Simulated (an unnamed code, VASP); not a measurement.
# ScAl5N6: VASP beside the unnamed code

INCAR

```
PREC     = Accurate       # precision mode
ENCUT    = 600            # plane-wave cutoff, eV
EDIFF    = 1E-6           # SCF threshold, eV
ISMEAR   = 0              # smearing method
SIGMA    = 0.1            # smearing width, eV
LREAL    = False          # projectors in reciprocal space
LASPH    = True           # aspherical terms in the spheres
NELM     = 120            # most SCF steps
ALGO     = Normal         # electronic algorithm
ISIF     = 2              # what is computed and relaxed
LWAVE    = False          # write WAVECAR
LCHARG   = True           # write CHGCAR
GGA      = PE             # functional
LELF     = True           # ELF
LVHAR    = True         
NBANDS   = 40             # bands
GGA_COMPAT= False
```

Contents of KPOINTS:

```
Automatic mesh
0
Gamma
  6 4 2
```

POSCAR

```
ScAl5N6
1.0
    3.3412771400      0.0000000000      0.0000000000
    0.0000000000      4.7252794500      0.0000000000
    0.0000000000      0.0000000000     10.0238314200
Sc Al N
1 5 6
Direct
    0.5000000000      0.5000000000      0.5000000000
    0.0000000000      0.0000000000      0.0000000000
    0.0000000000      0.0000000000      0.3333333300
    0.0000000000      0.0000000000      0.6666666700
    0.5000000000      0.5000000000      0.8333333300
    0.5000000000      0.5000000000      0.1666666700
    0.0000000000      0.5000000000      0.3333333300
    0.0000000000      0.5000000000      0.6666666700
    0.5000000000      0.0000000000      0.8333333300
    0.0000000000      0.5000000000      0.0000000000
    0.5000000000      0.0000000000      0.1666666700
    0.5000000000      0.0000000000      0.5000000000
```

Input for the unnamed code:

```yaml
crystal:
  lattice:
    - [3.34127714, 0.0, 0.0]
    - [0.0, 4.72527945, 0.0]
    - [0.0, 0.0, 10.02383142]
  atoms:
    - { symbol: Sc, position: [0.5, 0.5, 0.5] }
    - { symbol: Al, position: [0.0, 0.0, 0.0] }
    - { symbol: Al, position: [0.0, 0.0, 0.33333333] }
    - { symbol: Al, position: [0.0, 0.0, 0.66666667] }
    - { symbol: Al, position: [0.5, 0.5, 0.83333333] }
    - { symbol: Al, position: [0.5, 0.5, 0.16666667] }
    - { symbol: "N", position: [0.0, 0.5, 0.33333333] }
    - { symbol: "N", position: [0.0, 0.5, 0.66666667] }
    - { symbol: "N", position: [0.5, 0.0, 0.83333333] }
    - { symbol: "N", position: [0.0, 0.5, 0.0] }
    - { symbol: "N", position: [0.5, 0.0, 0.16666667] }
    - { symbol: "N", position: [0.5, 0.0, 0.5] }
basis:
  ecutwfc: 420
kpoints:
  mp_grid: { grid: [6, 4, 2] }
hamiltonian:
  xc: pbe
scf:
  occupations: { method: gaussian, width: 0.1 }
  lower_state_search: "off"
output:
  forces: true
  stress: true
  eigenvalues: true
```

Alike in both runs: task single point; functional PBE; k mesh 6 × 4 × 2; occupations gaussian, width 0.1 eV; no spin polarisation.

|  | VASP | unnamed code |
| --- | --- | --- |
| version | VASP 6.6.1 | unnamed code |
| potentials or method | VASP PAW PBE potentials, release 64 (Sc_sv, Al, N) | scalar-relativistic, plane waves, PAW |
| plane-wave cutoff (eV) | 600 | 420 |
| valence electrons in the cell | 56 | 56 |

The unnamed code gave:

* gap on the k mesh at the Fermi level (eV): 0.37
* least direct gap on the mesh (eV): 0.37
* rms of the force components (eV/Å): 0.216

Question: Which values does VASP return?

Answer: gap on the k mesh at the Fermi level (eV): 0.36; least direct gap on the mesh (eV): 0.36; rms of the force components (eV/Å): 0.222.

Atom by atom the forces differ by 0.006 eV/Å (rms over components).

Run times:

- unnamed code: 18 s of wall time on 1 thread of an Intel Xeon at 2.5 GHz (Skylake/Cascade Lake), started by `dft run input.yaml --threads 1 --pin off --max-ram 2560MiB --backend cpu --events-out ev --progress --plain --runs-dir out`.

Each time is that of a single run on a shared host, so it is rough. A run may also have computed things that aren't shown. The unnamed code was a development build. These times show the scale of the cost.
